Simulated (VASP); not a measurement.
# TiBH (P6/mmm) in VASP: notebook

TiBH is run at these levels: PBE; tasks: relaxation of cell and atoms.

All numbers are computed with VASP 6.6.1; they aren't measurements. Logs are shortened: lines on timing, memory, paths and dates and some standing lists are left out, and cuts for length are marked.

## 1. The cell of the first run

Symmetry: P6/mmm, No. 191, hexagonal system. Conventional cell: a = 3.403 Å, b = 3.403 Å, c = 4.936 Å, α = 90.00°, β = 90.00°, γ = 120.00°. Within 3.0 Å of Ti (site symmetry 6mm) lie 6 H at 2.30 Å and 6 B at 2.34 Å and 2 Ti at 2.39 to 2.54 Å. Within 2.6 Å of B (site symmetry -6m2) lie 3 B at 1.96 Å and 6 Ti at 2.34 Å and 2 H at 2.47 Å. H (site symmetry -6m2) has 3 H at 1.96 Å and 6 Ti at 2.30 Å and 2 B at 2.47 Å within 2.6 Å.

The cell was generated, and may not be a known phase.

## 2. Relaxation of cell and atoms, PBE

INCAR reads:

```
SYSTEM = TiBH
PREC = Accurate
ENCUT = 600
EDIFF = 1E-6
ISMEAR = 0
SIGMA = 0.1
LREAL = .False.
LASPH = .True.
NELM = 60
ALGO = Fast
ISIF = 3
LWAVE = .False.
LCHARG = .False.
GGA = PE
IBRION = 2
NSW = 90
EDIFFG = -0.04
```

KPOINTS reads:

```
Automatic mesh
0
Gamma
  6 6 4
  0 0 0
```

POSCAR reads:

```
TiBH
1.0
    3.4026812800      0.0000000000      0.0000000000
   -1.7013406400      2.9468084300      0.0000000000
    0.0000000000      0.0000000000      4.9359889800
Ti B H
2 2 2
Direct
    0.0000000000      0.0000000000      0.7422958700
    0.0000000000      0.0000000000      0.2577041300
    0.3333333300      0.6666666700      0.0000000000
    0.6666666700      0.3333333300      0.0000000000
    0.3333333300      0.6666666700      0.5000000000
    0.6666666700      0.3333333300      0.5000000000
```

Potentials or basis: VASP PAW PBE potentials, release 64 (Ti_sv, B, H).

Launch:

```console
> cat potpaw_PBE.64/Ti_sv/POTCAR potpaw_PBE.64/B/POTCAR potpaw_PBE.64/H/POTCAR > POTCAR
> mpirun -np 1 vasp_std > vasp.out
```

OUTCAR:

```text
SYSTEM = TiBH
   PREC = Accurate
   ENCUT = 600
   EDIFF = 1E-6
   ISMEAR = 0
   LREAL = .False.
   LASPH = .True.
   NELM = 60
   ISIF = 3
   GGA = PE
   IBRION = 2
   NSW = 90
   EDIFFG = -0.04

 ion  position               nearest neighbor table
   1  0.000  0.000  0.742-   3 2.34   4 2.34   4 2.34   3 2.34   4 2.34   3 2.34   2 2.39   2 2.54

   2  0.000  0.000  0.258-   3 2.34   4 2.34   4 2.34   3 2.34   4 2.34   3 2.34   1 2.39   1 2.54

   3  0.333  0.667  0.000-   4 1.96   4 1.96   4 1.96   1 2.34   2 2.34   2 2.34   1 2.34   2 2.34
                             1 2.34
   4  0.667  0.333  0.000-   3 1.96   3 1.96   3 1.96   1 2.34   2 2.34   1 2.34   2 2.34   1 2.34
                             2 2.34
   5  0.333  0.667  0.500-
   6  0.667  0.333  0.500-

  LATTYP: Found a hexagonal cell.
 ALAT       =     3.4026812800
 C/A-ratio  =     1.4506174907

  Lattice vectors:

 A1 = (   3.4026812800,   0.0000000000,   0.0000000000)
 A2 = (  -1.7013406400,   2.9468084300,   0.0000000000)
 A3 = (   0.0000000000,   0.0000000000,   4.9359889800)

Analysis of symmetry for initial positions (statically):
=====================================================================
 Subroutine PRICEL returns:
 Original cell was already a primitive cell.

 Routine SETGRP: Setting up the symmetry group for a
 hexagonal supercell.

 Subroutine GETGRP returns: Found 24 space group operations
 (whereof 24 operations were pure point group operations)
 out of a pool of 24 trial point group operations.

The static configuration has the point symmetry D_6h.

Analysis of symmetry for dynamics (positions and initial velocities):
=====================================================================
 Subroutine PRICEL returns:
 Original cell was already a primitive cell.

 Routine SETGRP: Setting up the symmetry group for a
 hexagonal supercell.

 Subroutine GETGRP returns: Found 24 space group operations
 (whereof 24 operations were pure point group operations)
 out of a pool of 24 trial point group operations.

The dynamic configuration has the point symmetry D_6h.

 Subroutine INISYM returns: Found 24 space group operations
 (whereof 24 operations are pure point group operations),
 and found     1 'primitive' translations

----------------------------------------------------------------------------------------

                                     Primitive cell

  volume of cell :      49.4934

  direct lattice vectors                    reciprocal lattice vectors
     3.402681280  0.000000000  0.000000000     0.293885885  0.169675095  0.000000000
    -1.701340640  2.946808430  0.000000000     0.000000000  0.339350190  0.000000000
     0.000000000  0.000000000  4.935988980     0.000000000  0.000000000  0.202593645

  length of vectors
[... 98 lines left out ...]
   NUPDOWN=      -1.0000    fix difference up-down
   EMIN   =  10.00;   EMAX   =-10.00  energy-range for DOS
   EFERMI =   0.00;   METHOD = LEGACY
   ISMEAR =     0;   SIGMA  =   0.10  broadening in eV -4-tet -1-fermi 0-gaus
   EFERMI_NEDOS =   21; number of points for ismear=-14 and -15
   IALGO  =     68    algorithm
   IMIX   =      4    mixing-type and parameters
     AMIX     =   0.40;   BMIX     =  1.00
     AMIX_MAG =   1.60;   BMIX_MAG =  1.00
  volume/ion in A,a.u.               =       8.25        55.67
  Fermi-wavevector in a.u.,A,eV,Ry     =   1.415606  2.675107 27.265261  2.003940
  Thomas-Fermi vector in A             =   2.537027
   LORBIT       =      0    0 simple, 1 ext, 2 COOP (PROOUT), +10 PAW based schemes
   GGA     = PE    functional components
   LHFCALC =     F    Hartree Fock is set to
   AEXX    =    0.0000 exact exchange contribution
   IVDW    =     0    specifies the selected vdW correction
   LEPSILON=     F    determine dielectric tensor
   LRPA    =     F    only Hartree local field effects (RPA)
 conjugate gradient relaxation of ions
 non-spin polarized calculation
 RMM-DIIS sequential band-by-band and
 Gauss-broadening in eV      SIGMA  =   0.10
  energy-cutoff  :      600.00
  volume of cell :       49.49
 maximum number of plane-waves:      1664
 NGX is ok and might be reduce to    28

--------------------------------------- Ionic step        1  -------------------------------------------

 number of electron      31.9999999 magnetization

 Free energy of the ion-electron system (eV)
  ---------------------------------------------------
  ext. energy  EPLUGINS =         0.00000000
  ---------------------------------------------------
  free energy    TOTEN  =       -36.43791052 eV

  energy without entropy =      -36.42947657  energy(sigma->0) =      -36.43369354

------------------------ aborting loop because EDIFF is reached ----------------------------------------

  FORCE on cell =-STRESS in cart. coord.  units (eV):
  Direction    XX          YY          ZZ          XY          YZ          ZX
  --------------------------------------------------------------------------------------
  -------------------------------------------------------------------------------------
  Total       -9.3307863     -9.3307863     13.7400536     -0.0000000      0.0000000      0.0000000
  in kB     -302.0518285   -302.0518286    444.7865559     -0.0000000      0.0000000      0.0000000
  external PRESSURE =     -53.1057004 kB  Pullay stress =       0.0000000 kB
[... 67 lines left out ...]
--------------------------------------- Ionic step        3  -------------------------------------------

 number of electron      31.9999993 magnetization

 E-fermi :  10.3613     XC(G=0): -12.6971

 val. band max:       10.3550742051   @ k =   0.1667   0.1667   0.5000
 cond. band min:      10.4021086301   @ k =   0.3333   0.1667   0.5000
 fundamental gap:      0.0470344251
 Fermi energy:        10.3612663863

 k-point     1 :       0.0000    0.0000    0.0000
  band No.  band energies     occupation
      1     -46.5809      2.00000
      2     -46.5499      2.00000
      3     -23.1554      2.00000
      4     -22.8179      2.00000
      5     -22.5081      2.00000
      6     -22.5081      2.00000
[... 711 lines left out ...]
--------------------------------------- Ionic step        9  -------------------------------------------

 number of electron      32.0000004 magnetization

 Free energy of the ion-electron system (eV)
  ---------------------------------------------------
  ext. energy  EPLUGINS =         0.00000000
  ---------------------------------------------------
  free energy    TOTEN  =       -38.66467905 eV

  energy without entropy =      -38.64530080  energy(sigma->0) =      -38.65498992

 E-fermi :   9.3795     XC(G=0): -12.2737

 val. band max:        9.3641911546   @ k =   0.1667   0.1667   0.5000
 cond. band min:       9.4258871331   @ k =   0.0000   0.0000   0.5000
 fundamental gap:      0.0616959785
 Fermi energy:         9.3794691915

 k-point     1 :       0.0000    0.0000    0.0000
  band No.  band energies     occupation
      1     -47.7153      2.00000
      2     -47.6594      2.00000
      3     -24.2394      2.00000
      4     -23.8411      2.00000
      5     -23.8411      2.00000
      6     -23.7968      2.00000
[... 505 lines left out ...]
  FREE ENERGIE OF THE ION-ELECTRON SYSTEM (eV)
  ---------------------------------------------------
  free  energy   TOTEN  =       -38.6646790535 eV

  energy  without entropy=      -38.6453007960  energy(sigma->0) =      -38.65498992

 reached required accuracy - stopping structural energy minimisation
```

CONTCAR:

```text
TiBH
   1.00000000000000
     3.0525914345890519   -0.0000000000000000    0.0000000000000000
    -1.5262957172945260    2.6436217300987872   -0.0000000000000000
     0.0000000000000000   -0.0000000000000000    5.8274544240158850
  Ti              B               H
     2     2     2
Direct
     0.0000000000000000    0.0000000000000000    0.7345353720137396
     0.0000000000000000    0.0000000000000000    0.2654646279862603
     0.3333333300000021    0.6666666699999979    0.0000000000000000
     0.6666666699999979    0.3333333300000021    0.0000000000000000
     0.3333333300000021    0.6666666699999979    0.5000000000000000
     0.6666666699999979    0.3333333300000021    0.5000000000000000

  0.00000000E+00  0.00000000E+00  0.00000000E+00
  0.00000000E+00  0.00000000E+00  0.00000000E+00
  0.00000000E+00  0.00000000E+00  0.00000000E+00
  0.00000000E+00  0.00000000E+00  0.00000000E+00
  0.00000000E+00  0.00000000E+00  0.00000000E+00
  0.00000000E+00  0.00000000E+00  0.00000000E+00
```

It took 17 min on 1 thread of Oxide Virtual Turin-like, shared host; peak memory 0.17 GiB.

What came out:

```yaml
Free_energy: -38.6647 eV
Relaxed_volume: 7.84 Å³/atom
Relaxed_cell: a = 3.053 Å, b = 3.053 Å, c = 5.827 Å, α = 90.00°, β = 90.00°, γ = 120.00°
Space_group_after_relaxing_to_0.1_Å: P6/mmm (No. 191)
Energy_gained_by_relaxing: 371.1 meV/atom
Ionic_steps: 9
Pressure_after_relaxing: -0.4 GPa
Largest_force_after_relaxing: 0.010 eV/Å
Band_gap_on_the_k_mesh: zero (bands 16 and 17 overlap by 0.21 eV)
```

Forces on the atoms (eV/Å):
```
Ti   0.000  0.000 -0.010
Ti   0.000  0.000  0.010
B    0.000  0.000  0.000
B    0.000  0.000  0.000
H    0.000  0.000  0.000
H    0.000  0.000  0.000
```

Stress tensor (GPa, compression positive):
```
-0.55  0.00  0.00
 0.00 -0.55  0.00
 0.00  0.00 -0.12
```

The path:
```csv
step,energy change (eV),largest force (eV/Å),pressure (GPa),volume (Å³)
1,0.0000,0.1831,-5.31,49.49
2,-1.8939,0.4022,0.30,47.02
3,-1.4652,0.8681,24.76,42.90
4,-2.0889,0.6717,7.18,45.53
5,-2.1777,0.6258,6.64,45.67
6,-2.2127,0.1305,-4.05,47.91
7,-2.2244,0.1065,-0.50,47.15
8,-2.2243,0.0904,-0.94,47.20
9,-2.2268,0.0098,-0.41,47.03
```

Final structure:
```
Ti B H
1.0
     3.05259    0.00000    0.00000
    -1.52630    2.64362    0.00000
     0.00000    0.00000    5.82745
Ti B H
2 2 2
Direct
  0.00000 0.00000 0.73454
  0.00000 0.00000 0.26546
  0.33333 0.66667 0.00000
  0.66667 0.33333 0.00000
  0.33333 0.66667 0.50000
  0.66667 0.33333 0.50000
```

Caveat: a cell axis changed by over 15 % at a fixed basis, so the end point is rough.

## 3. Relaxation of cell and atoms, PBE

This run uses another cell than the first one, of 7.81 Å³/atom.

INCAR reads:

```
SYSTEM = TiBH
ALGO = Fast
EDIFF = 1E-7
EDIFFG = -0.01
ENCUT = 600
GGA = PE
IBRION = 2
ISIF = 3
ISMEAR = 0
LASPH = .True.
LCHARG = .False.
LREAL = .False.
LWAVE = .False.
NELM = 60
NSW = 100
PREC = Accurate
SIGMA = 0.1
```

KPOINTS reads:

```
k-points
0
Gamma
  15 15 6
  0 0 0
```

POSCAR reads:

```
TiBH
1.0
    3.0476446420      0.0000000000      0.0000000000
   -1.5238223210      2.6393376817      0.0000000000
    0.0000000000      0.0000000000      5.8289421777
Ti B H
2 2 2
Direct
    0.0000000000      0.0000000000      0.7343118562
    0.0000000000      0.0000000000      0.2656881438
    0.3333333333      0.6666666667      0.0000000000
    0.6666666667      0.3333333333      0.0000000000
    0.3333333333      0.6666666667      0.5000000000
    0.6666666667      0.3333333333      0.5000000000
```

Potentials or basis: VASP PAW PBE potentials, release 64 (Ti_sv, B, H).

Launch:

```console
> cat potpaw_PBE.64/Ti_sv/POTCAR potpaw_PBE.64/B/POTCAR potpaw_PBE.64/H/POTCAR > POTCAR
> mpirun -np 1 vasp_std > vasp.out
```

Wall time 27 min (1 thread of Oxide Virtual Turin-like, shared host); peak memory 0.24 GiB.

It converged, with:

```yaml
Free_energy: -38.6607 eV
Relaxed_volume: 7.83 Å³/atom
Relaxed_cell: a = 3.054 Å, b = 3.054 Å, c = 5.815 Å, α = 90.00°, β = 90.00°, γ = 120.00°
Space_group_after_relaxing_to_0.1_Å: P6/mmm (No. 191)
Energy_gained_by_relaxing: 0.7 meV/atom
Ionic_steps: 6
Pressure_after_relaxing: 0.0 GPa
Band_gap_on_the_k_mesh: zero (bands 16 and 17 overlap by 0.44 eV)
```

The path:
```csv
step,energy change (eV),largest force (eV/Å),pressure (GPa),volume (Å³)
1,0.0000,0.1134,0.08,46.89
2,-0.0040,0.0154,0.18,46.91
3,-0.0040,0.0127,0.18,46.91
4,-0.0041,0.0193,-0.07,46.97
5,-0.0041,0.0212,-0.14,46.99
6,-0.0042,0.0002,0.01,46.96
```

Final structure:
```
Ti B H
1.0
     3.05353    0.00000    0.00000
    -1.52677    2.64444    0.00000
     0.00000    0.00000    5.81537
Ti B H
2 2 2
Direct
  0.00000 0.00000 0.73547
  0.00000 0.00000 0.26453
  0.33333 0.66667 0.00000
  0.66667 0.33333 0.00000
  0.33333 0.66667 0.50000
  0.66667 0.33333 0.50000
```

Levels at points of the mesh, in eV from the Fermi level:
```csv
k point,band 13,band 14,band 15,band 16,band 17,band 18,band 19,band 20
"(0.00, 0.00, 0.00)",-2.49,-1.89,-0.12,-0.12,0.40,0.40,1.65,2.23
"(0.00, 0.00, 0.50)",-2.40,-2.31,0.03,0.03,0.48,0.48,0.59,1.24
```

## 4. Relaxation of cell and atoms, PBE

This run uses another cell than the first one, of 7.82 Å³/atom.

INCAR reads:

```
ALGO     = Fast           # electronic algorithm
EDIFF    = 1E-7           # SCF threshold, eV
EDIFFG   = -0.01          # ionic threshold
ENCUT    = 600            # plane-wave cutoff, eV
GGA      = PE             # functional
IBRION   = 2              # ionic algorithm
ISIF     = 3              # what is computed and relaxed
ISMEAR   = 0              # smearing method
LASPH    = True           # aspherical terms in the spheres
LCHARG   = False          # write CHGCAR
LREAL    = False          # projectors in reciprocal space
LWAVE    = False          # write WAVECAR
NELM     = 100            # most SCF steps
NSW      = 100            # ionic steps
PREC     = Accurate       # precision mode
SIGMA    = 0.1            # smearing width, eV
```

KPOINTS reads:

```
k-points
0
Gamma
  15 15 8
```

POSCAR reads:

```
TiBH
1.0
    3.0532390416      0.0000000000      0.0000000000
   -1.5266195208      2.6441825739      0.0000000000
    0.0000000000      0.0000000000      5.8150311112
Ti B H
2 2 2
Direct
    0.0000000000      0.0000000000      0.7356401516
    0.0000000000      0.0000000000      0.2643598484
    0.3333333333      0.6666666667      0.0000000000
    0.6666666667      0.3333333333      0.0000000000
    0.3333333333      0.6666666667      0.5000000000
    0.6666666667      0.3333333333      0.5000000000
```

Launch:

```console
> cat potpaw_PBE.64/Ti_sv/POTCAR potpaw_PBE.64/B/POTCAR potpaw_PBE.64/H/POTCAR > POTCAR
> mpirun -np 1 vasp_std > vasp.out
```

Wall time 26 min (1 thread of Oxide Virtual Turin-like, shared host); peak memory 0.26 GiB.

Results (log left out):

| Quantity | Value |
| --- | --- |
| Free energy | -38.6606 eV |
| Relaxed volume | 7.83 Å³/atom |
| Relaxed cell | a = 3.052 Å, b = 3.052 Å, c = 5.820 Å, α = 90.00°, β = 90.00°, γ = 120.00° |
| Space group after relaxing (to 0.1 Å) | P6/mmm (No. 191) |
| Energy gained by relaxing | 2.2 meV/atom |
| Ionic steps | 2 |
| Pressure after relaxing | 0.0 GPa |
| Band gap on the k mesh | zero (bands 16 and 17 overlap by 0.44 eV) |

Forces on the atoms (eV/Å):
```
Ti   0.000  0.000 -0.003
Ti   0.000  0.000  0.003
B    0.000  0.000  0.000
B    0.000  0.000  0.000
H    0.000  0.000  0.000
H    0.000  0.000  0.000
```

Step by step:
```
step  energy change (eV)  largest force (eV/Å)  pressure (GPa)  volume (Å³)
   1              0.0000                0.0113            0.03        46.95
   2             -0.0132                0.0028            0.03        46.96
```

Final structure:
```
Ti B H
1.0
     3.05226    0.00000    0.00000
    -1.52613    2.64334    0.00000
     0.00000    0.00000    5.82015
Ti B H
2 2 2
Direct
  0.00000 0.00000 0.73555
  0.00000 0.00000 0.26445
  0.33333 0.66667 0.00000
  0.66667 0.33333 0.00000
  0.33333 0.66667 0.50000
  0.66667 0.33333 0.50000
```

Levels at points of the mesh, in eV from the Fermi level:
| k point | band 13 | band 14 | band 15 | band 16 | band 17 | band 18 | band 19 | band 20 |
| --- | --- | --- | --- | --- | --- | --- | --- | --- |
| (0.00, 0.00, 0.00) | -2.48 | -1.89 | -0.10 | -0.10 | 0.41 | 0.41 | 1.64 | 2.32 |
| (0.00, 0.00, 0.50) | -2.39 | -2.32 | 0.04 | 0.04 | 0.49 | 0.49 | 0.59 | 1.25 |

## 5. Overview

```tsv
cell	k mesh	gap on the mesh (eV)	pressure (GPa)	relaxed volume (Å³/atom)
relaxed from a = 3.403, b = 3.403, c = 4.936 Å, angles 90.0, 90.0, 120.0°, 6 atoms, atomic positions A	6 × 6 × 4	none	-0.4	7.84
relaxed from a = 3.048, b = 3.048, c = 5.829 Å, angles 90.0, 90.0, 120.0°, 6 atoms, atomic positions B	15 × 15 × 6	none	0.0	7.83
relaxed from a = 3.053, b = 3.053, c = 5.815 Å, angles 90.0, 90.0, 120.0°, 6 atoms, atomic positions C	15 × 15 × 8	none	0.0	7.83
```

Alike in all rows: task relaxation of cell and atoms; level PBE; potentials or basis VASP PAW PBE potentials, release 64 (Ti_sv, B, H); no spin polarisation; cutoff (eV) 600; smearing gaussian 0.1 eV.

Caveats: a cell axis changed by over 15 % at a fixed basis, so the end point is rough (at least some runs).

Total energies depend on the potentials used, so only differences within one code and one set of settings carry meaning.

The gap in the log of VASP goes by the Fermi energy; the results here count the filled bands.